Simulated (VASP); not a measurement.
The system is MgSnSb2.

```
Mg Sn Sb
1.0
     4.49506    0.00000    0.00000
    -2.24753    3.89283    0.00000
     0.00000    0.00000    7.34043
Mg Sn Sb
1 1 2
Direct
  0.33333 0.66667 0.00000
  0.66667 0.33333 0.50000
  0.33333 0.66667 0.37500
  0.66667 0.33333 0.87500
```

```yaml
Program: VASP 6.6.1
Task: relaxation of cell and atoms
Functional: PBE
Potentials_or_basis: VASP PAW PBE potentials, release 64 (Mg, Sn_d, Sb)
Cutoff: 600 eV
k_mesh: 6 × 6 × 4
Occupations: fermi-dirac, width 0.02 eV
Spin: no spin polarisation
```

At the start: pressure 5.6 GPa; volume 32.11 Å³/atom.

Question: Where does the relaxation end?

Answer: Over 19 steps the energy falls by 126.5 meV/atom and the volume is 35.90 Å³/atom (+11.8 %); space group P3m1 (No. 156, to 0.1 Å) before and after.

Step by step:
```csv
step,energy change (eV),largest force (eV/Å),pressure (GPa),volume (Å³)
1,0.0000,1.3145,5.64,128.45
2,-0.3564,0.6310,-1.25,150.61
3,-0.3644,0.6946,-0.55,147.27
4,-0.4188,0.5333,-0.43,146.26
5,-0.4713,0.3392,-0.12,144.49
6,-0.4752,0.2705,0.01,143.83
7,-0.4883,0.1619,0.08,143.58
8,-0.4943,0.1944,0.19,143.23
9,-0.5017,0.1267,0.08,143.62
10,-0.5048,0.1103,-0.04,144.06
11,-0.5053,0.0774,-0.02,143.94
12,-0.5058,0.0495,0.01,143.65
13,-0.5060,0.0122,-0.01,143.64
14,-0.5060,0.0077,-0.01,143.64
15,-0.5061,0.0074,0.00,143.60
16,-0.5061,0.0107,0.01,143.55
17,-0.5061,0.0088,0.00,143.58
18,-0.5061,0.0055,-0.02,143.63
19,-0.5061,0.0035,-0.01,143.61
```

Final structure:
```
CELL_PARAMETERS angstrom
4.68433 0.00000 0.00000
-2.34216 4.05675 0.00000
0.00000 0.00000 7.55718
ATOMIC_POSITIONS crystal
Mg 0.33333 0.66667 0.96853
Sn 0.66667 0.33333 0.52366
Sb 0.33333 0.66667 0.36270
Sb 0.66667 0.33333 0.89511
```

The PBE cell relaxation behind this (4 atoms in its input) took 5.4 min (wall time) on one MPI rank of Intel Xeon 6975P-C (Granite Rapids). Command: `mpirun -np 1 vasp_std > vasp.out`. The host was shared with other jobs.
